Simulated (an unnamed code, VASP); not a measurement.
**HgTe in VASP and in the unnamed code**

```
Hg Te
1.0
     4.65544    0.00000    0.00000
    -2.32772    4.03173    0.00000
     0.00000    0.00000   10.42319
Hg Te
3 3
Direct
  0.31614 0.31614 0.00000
  0.00000 0.68386 0.66667
  0.68386 0.00000 0.33333
  0.48557 0.48557 0.50000
  0.00000 0.51443 0.16667
  0.51443 0.00000 0.83333
```

Alike in both runs: task relaxation of cell and atoms; functional PBE; k mesh 3 × 3 × 1; occupations gaussian, width 0.02 eV; no spin polarisation.

```csv
,VASP,unnamed code
version,VASP 6.6.1,unnamed code
potentials or method,"VASP PAW PBE potentials, release 64 (Hg, Te), cutoff 600 eV","scalar-relativistic, plane waves, PAW"
valence electrons in the cell,54,108
```

VASP gave:

| Property | Result |
| --- | --- |
| gap on the k mesh at the Fermi level, each at its own relaxed structure (eV) | 0.95 |
| relaxed volume (Å³/atom) | 36.46 |
| relaxed cell length with the largest relative difference (Å) | 4.951 |

Problem. Which values does the unnamed code return?

Solution. gap on the k mesh at the Fermi level, each at its own relaxed structure (eV): 1.02; relaxed volume (Å³/atom): 36.69; relaxed cell length with the largest relative difference (Å): 4.967.

VASP's potentials hold 54 valence electrons a cell and the unnamed code's 108, so a difference there can come from the potentials and not from the codes.

The k mesh is coarse, so the values compare programs but aren't converged. Neither program's run includes spin-orbit coupling.

Run times:

- unnamed code: 36 s of wall time on 1 thread of an AMD EPYC 7R43 (Zen 3), started by `dft run input.yaml --threads 1 --pin off --max-ram 2560MiB --backend cpu --events-out ev --progress --plain --runs-dir out`.

Each run was timed once on a host shared with other jobs, which can slow it. The unnamed code's time covers its whole relaxation, of 8 steps. The unnamed code was a development build. These times show the scale of the cost.
